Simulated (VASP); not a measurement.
Set up this calculation in VASP 6.6.1, as the native input.

| Property | Result |
| --- | --- |
| Task | single point |
| Functional | r2SCAN |
| Potentials or basis | VASP PAW PBE potentials, release 64 (Ti_sv, Te) |
| Cutoff | 550 eV |
| k mesh | 8 × 8 × 8 |
| Occupations | fermi-dirac, width 0.05 eV |
| Spin | no spin polarisation |
| Hubbard terms | Ti d U = 3.0 eV |
| Dipole correction | no |
| Further INCAR settings | ALGO = Normal; EDIFF = 1e-06; NBANDS = 16 |

TiTe:

```
CELL_PARAMETERS angstrom
0.00000 3.05007 3.05007
3.05007 0.00000 3.05007
3.05007 3.05007 0.00000
ATOMIC_POSITIONS crystal
Ti 0.50000 0.50000 0.50000
Te 0.00000 0.00000 0.00000
```

The input as run:

POSCAR

```
TiTe
1.0
    0.0000000000      3.0500668100      3.0500668100
    3.0500668100      0.0000000000      3.0500668100
    3.0500668100      3.0500668100      0.0000000000
Ti Te
1 1
Direct
    0.5000000000      0.5000000000      0.5000000000
    0.0000000000      0.0000000000      0.0000000000
```

INCAR.step1

```
  PREC = Accurate
  ENCUT = 550
  ISMEAR = -1
  SIGMA = 0.05
  LREAL = F
  LASPH = T
  NELM = 200
  LMAXMIX = 4
  LDAU = T
  LDAUTYPE = 2
  LDAUL = 2 -1
  LDAUU = 3 0
  LDAUJ = 0 0
  NBANDS = 16
  GGA = PE
  ALGO = Normal
  EDIFF = 1E-5
  LWAVE = T
  LCHARG = F
  GGA_COMPAT = F
```

INCAR.step2

```
  PREC = Accurate
  ENCUT = 550
  EDIFF = 1E-6
  ISMEAR = -1
  SIGMA = 0.05
  LREAL = F
  LASPH = T
  NELM = 200
  ALGO = Normal
  ISIF = 2
  LWAVE = F
  LCHARG = F
  LMAXMIX = 4
  LDAU = T
  LDAUTYPE = 2
  LDAUL = 2 -1
  LDAUU = 3 0
  LDAUJ = 0 0
  LDAUPRINT = 1
  METAGGA = R2SCAN
  LMIXTAU = T
  NBANDS = 16
  ISTART = 1
  GGA_COMPAT = F
```

KPOINTS

```
regular mesh
0
Gamma
  8 8 8
```

Potentials or basis: VASP PAW PBE potentials, release 64 (Ti_sv, Te).

Launch:

```console
$ cat potpaw_PBE.64/Ti_sv/POTCAR potpaw_PBE.64/Te/POTCAR > POTCAR
$ cp INCAR.step1 INCAR
$ mpirun -np 1 vasp_std > vasp.out
$ cp INCAR.step2 INCAR
$ mpirun -np 1 vasp_std > vasp.out
```

Results of the run:

The pressure is -9.9 GPa. The band gap on the k mesh is zero (bands 9 and 10 overlap by 0.81 eV).

Caveat: the cell stands under tension; the PAW data sets were made with another functional, which shifts forces and pressure a little; spin-orbit coupling is left out, which moves the levels of the heavy elements; U without spin polarisation on a metal has little footing; the U is typed as a test and isn't derived for this compound.

Run time: 2.7 min on 1 thread of Intel Xeon 8481C, on a shared host, peak memory 0.23 GiB.
